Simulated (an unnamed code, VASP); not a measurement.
# One calculation of Hf5PbO2, two programs

```
Hf Pb O
1.0
     3.00380   -3.30075    0.00000
     3.00380    3.30075    0.00000
     0.00000    0.00000    7.94908
Hf Pb O
5 1 2
Cartesian
  4.4323 0.0000 1.7379
  1.5753 0.0000 1.7379
  1.5753 0.0000 6.2112
  4.4323 0.0000 6.2112
  3.0038 0.0000 3.9745
  0.0000 0.0000 0.0000
  0.0000 0.0000 5.1950
  0.0000 0.0000 2.7541
```

Alike in both runs: task relaxation of cell and atoms; functional PBE; k mesh 4 × 4 × 2; occupations gaussian, width 0.1 eV; no spin polarisation.

```csv
,VASP,unnamed code
version,VASP 6.6.1,unnamed code
potentials or method,"VASP PAW PBE potentials, release 64 (Hf_pv, Pb_d, O), cutoff 600 eV","scalar-relativistic, plane waves, PAW"
valence electrons in the cell,76,156
```

VASP gave:

| Quantity | Value |
| --- | --- |
| gap on the k mesh at the Fermi level, each at its own relaxed structure (eV) | none |
| relaxed volume (Å³/atom) | 25.43 |
| relaxed cell length with the largest relative difference (Å) | 4.985 |

**Question.** Which values does the unnamed code return?

**Answer.** gap on the k mesh at the Fermi level, each at its own relaxed structure (eV): none; relaxed volume (Å³/atom): 25.96; relaxed cell length with the largest relative difference (Å): 5.192.

A gap of «none» marks a metal or a gap that the smearing closes. VASP's potentials hold 76 valence electrons a cell and the unnamed code's 156, so a difference there can come from the potentials and not from the codes.

The k mesh is coarse, so the values compare programs but aren't converged. Spin-orbit coupling is off throughout. Noted on VASP's run: the volume moved by over 15 %.

Run times:

- unnamed code: 282 s of wall time on 1 thread of an Intel Xeon at 2.6 GHz (Ice Lake), started by `dft run input.yaml --threads 1 --pin off --max-ram 2560MiB --backend cpu --events-out ev --progress --plain --runs-dir out`.

Each run was timed once on a host shared with other jobs, which can slow it. The unnamed code's time covers its whole relaxation, of 21 steps. The unnamed code was a development build. These times show the scale of the cost.
